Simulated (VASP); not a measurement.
# Ge (Fd-3m) in VASP: vibrations by perturbation theory with PBE

Aim: the vibrations by perturbation theory of Ge with PBE.

Everything below comes from runs of VASP 6.6.1. Logs are shortened: lines on timing, memory, paths and dates and some standing lists are left out, and cuts for length are marked.

### Step 1. The cell of the first run

The structure is cubic, space group Fd-3m (No. 227). Conventional cell: a = 5.658 Å, b = 5.658 Å, c = 5.658 Å, α = 90.00°, β = 90.00°, γ = 90.00°. Ge (site symmetry -43m) has 4 Ge at 2.45 Å within 3.2 Å.

### Step 2. Vibrations by perturbation theory, PBE

The input, INCAR:

```
PREC = Accurate
ENCUT = 500
EDIFF = 1E-8
ISMEAR = 0
SIGMA = 0.01
LREAL = F
LASPH = T
NELM = 120
ALGO = Normal
ISIF = 2
LWAVE = F
LCHARG = F
GGA = PE
IBRION = 8
NSW = 1
GGA_COMPAT = F
```

The input, KPOINTS:

```
Automatic mesh
0
Gamma
  6 6 6
```

The input, POSCAR:

```
Ge
1.0
    0.0000000000      2.8289100000      2.8289100000
    2.8289100000      0.0000000000      2.8289100000
    2.8289100000      2.8289100000      0.0000000000
Ge
2
Direct
    0.0000000000      0.0000000000      0.0000000000
    0.2500000000      0.2500000000      0.2500000000
```

Potentials or basis: VASP PAW PBE potentials, release 64 (Ge_d).

Launch:

```console
$ cat potpaw_PBE.64/Ge_d/POTCAR > POTCAR
$ mpirun -np 1 vasp_std > vasp.out
```

OUTCAR:

```text
PREC = Accurate
   ENCUT = 500
   EDIFF = 1E-8
   ISMEAR = 0
   LREAL = F
   LASPH = T
   NELM = 120
   ISIF = 2
   GGA = PE
   IBRION = 8
   NSW = 1

 ion  position               nearest neighbor table
   1  0.000  0.000  0.000-   2 2.45   2 2.45   2 2.45   2 2.45
   2  0.250  0.250  0.250-   1 2.45   1 2.45   1 2.45   1 2.45

  LATTYP: Found a face centered cubic cell.
 ALAT       =     5.6578200000

  Lattice vectors:

 A1 = (   0.0000000000,   2.8289100000,   2.8289100000)
 A2 = (   2.8289100000,   0.0000000000,   2.8289100000)
 A3 = (   2.8289100000,   2.8289100000,   0.0000000000)

Analysis of symmetry for initial positions (statically):
=====================================================================
 Subroutine PRICEL returns:
 Original cell was already a primitive cell.

 Routine SETGRP: Setting up the symmetry group for a
 face centered cubic supercell.

 Subroutine GETGRP returns: Found 48 space group operations
 (whereof 24 operations were pure point group operations)
 out of a pool of 48 trial point group operations.

The static configuration has the point symmetry T_d .
 The point group associated with its full space group is O_h .

Analysis of symmetry for dynamics (positions and initial velocities):
=====================================================================
 Subroutine PRICEL returns:
 Original cell was already a primitive cell.

 Routine SETGRP: Setting up the symmetry group for a
 face centered cubic supercell.

 Subroutine GETGRP returns: Found 48 space group operations
 (whereof 24 operations were pure point group operations)
 out of a pool of 48 trial point group operations.

The dynamic configuration has the point symmetry T_d .
 The point group associated with its full space group is O_h .

 Subroutine INISYM returns: Found 48 space group operations
 (whereof 24 operations are pure point group operations),
 and found     1 'primitive' translations

----------------------------------------------------------------------------------------

                                     Primitive cell
[... 482 lines left out ...]
  Total        0.9516271      0.9516271      0.9516271      0.0000000      0.0000000      0.0000000
  in kB       33.6736358     33.6736358     33.6736358      0.0000000      0.0000000      0.0000000
  external PRESSURE =      33.6736358 kB  Pullay stress =       0.0000000 kB

 VOLUME and BASIS-vectors are now :
 -----------------------------------------------------------------------------
  energy-cutoff  :      500.00
  volume of cell :       45.28
      direct lattice vectors                 reciprocal lattice vectors
     0.000000000  2.828910000  2.828910000    -0.176746521  0.176746521  0.176746521
     2.828910000  0.000000000  2.828910000     0.176746521 -0.176746521  0.176746521
     2.828910000  2.828910000  0.000000000     0.176746521  0.176746521 -0.176746521

 POSITION                                       TOTAL-FORCE (eV/Angst)
 -----------------------------------------------------------------------------------
      0.00000      0.00000      0.00000         0.000000      0.000000      0.000000
      1.41446      1.41446      1.41446        -0.000000     -0.000000     -0.000000
 -----------------------------------------------------------------------------------
    total drift:                                0.000000      0.000000      0.000000

  FREE ENERGIE OF THE ION-ELECTRON SYSTEM (eV)
  ---------------------------------------------------
  free  energy   TOTEN  =        -8.9643745197 eV

  energy  without entropy=       -8.9643705267  energy(sigma->0) =       -8.96437252

[... ionic steps 2 to 3 ...]

--------------------------------------- Ionic step        4  -------------------------------------------

 Free energy of the ion-electron system (eV)
  ---------------------------------------------------
  ---------------------------------------------------
  free energy    TOTEN  =        -0.19354801 eV

  energy without entropy =       -0.19354801

------------------------ aborting loop because EDIFF is reached ----------------------------------------

 INTERNAL STRAIN TENSOR  FOR ION    1  DIRECTION 1   (eV/Angst):
 -----------------------------------------------------------------------------
    -0.02666  0.00000  0.00000
     0.00000  0.01534  8.82193
     0.00000  8.82193  0.01534

 INTERNAL STRAIN TENSOR FOR ION    2 for displacements in x,y,z  (eV/Angst):
          X           Y           Z          XY          YZ          ZX
  --------------------------------------------------------------------------------
  x    -0.00000     0.00000     0.00000     0.00000    -8.82193     0.00000
  y     0.00000    -0.00000     0.00000     0.00000     0.00000    -8.82193
  z     0.00000     0.00000    -0.00000    -8.82193     0.00000     0.00000

 SECOND DERIVATIVES (NOT SYMMETRIZED)
 ------------------------------------
               1X          1Y          1Z          2X          2Y          2Z
  1X   -10.279005    0.000000    0.000000   10.279005    0.000000    0.000000
  1Y     0.000000  -10.279005    0.000000    0.000000   10.279005    0.000000
  1Z     0.000000    0.000000  -10.279005    0.000000    0.000000   10.279005
  2X    10.279005    0.000000    0.000000  -10.279005    0.000000    0.000000
  2Y     0.000000   10.279005    0.000000    0.000000  -10.279005    0.000000
  2Z     0.000000    0.000000   10.279005    0.000000    0.000000  -10.279005

 Eigenvectors and eigenvalues of the dynamical matrix
 ----------------------------------------------------

   1 f  =    8.318462 THz    52.266440 2PiTHz  277.474035 cm-1    34.402380 meV
             X         Y         Z           dx          dy          dz
      0.000000  0.000000  0.000000     0.000000   -0.707107    0.000000
      1.414455  1.414455  1.414455     0.000000    0.707107    0.000000
[... 21 lines left out ...]
   6 f  =    0.000000 THz     0.000000 2PiTHz    0.000000 cm-1     0.000000 meV
             X         Y         Z           dx          dy          dz
      0.000000  0.000000  0.000000     0.000000    0.000000    0.707107
      1.414455  1.414455  1.414455     0.000000    0.000000    0.707107

--------------------------------------------------------------------------------------------------------

 ELASTIC MODULI CONTR FROM IONIC RELAXATION (kBar)
 Direction    XX          YY          ZZ          XY          YZ          ZX
 --------------------------------------------------------------------------------
 XX          -0.0000      0.0000      0.0000      0.0000     -0.0000      0.0000
 YY           0.0000     -0.0000      0.0000      0.0000      0.0000     -0.0000
 ZZ           0.0000      0.0000     -0.0000     -0.0000      0.0000      0.0000
 XY           0.0000      0.0000     -0.0000   -267.9165      0.0000      0.0000
 YZ          -0.0000      0.0000      0.0000      0.0000   -267.9165      0.0000
 ZX           0.0000     -0.0000      0.0000      0.0000      0.0000   -267.9165
 --------------------------------------------------------------------------------
```

OSZICAR:

```text
N       E                     dE             d eps       ncg     rms          rms(c)
DAV:   1     0.159763730439E+03    0.15976E+03   -0.15419E+04   588   0.420E+03
DAV:   2     0.105802801675E+02   -0.14918E+03   -0.14685E+03   578   0.518E+02
DAV:   3    -0.847693510750E+01   -0.19057E+02   -0.18917E+02   632   0.143E+02
[... 28 lines left out ...]
RMM:   9    -0.193547642196E+00   -0.22596E-06   -0.19524E-07  3062   0.325E-04    0.232E-05
RMM:  10    -0.193547906104E+00   -0.26391E-06   -0.14524E-07  3048   0.139E-04    0.766E-06
RMM:  11    -0.193548011376E+00   -0.10527E-06   -0.16631E-07  3088   0.640E-05    0.216E-06
RMM:  12    -0.193548002302E+00    0.90738E-08   -0.10080E-07  2928   0.310E-05    0.146E-06
RMM:  13    -0.193548007179E+00   -0.48769E-08   -0.27101E-08  2391   0.159E-05    0.759E-07
 Linear response finished
```

It took 35 s on 1 thread of Intel Xeon 8481C, shared host; peak memory 0.22 GiB.

What came out:

| Quantity | Value |
| --- | --- |
| Highest phonon frequency at Γ | 277 cm⁻¹ |

Phonon frequencies in cm⁻¹ (negative: imaginary):
```csv
q point,frequencies
"(0.000, 0.000, 0.000)",0 0 0 277 277 277
```

Caveat: the cell stands under pressure or tension, which shifts response properties.
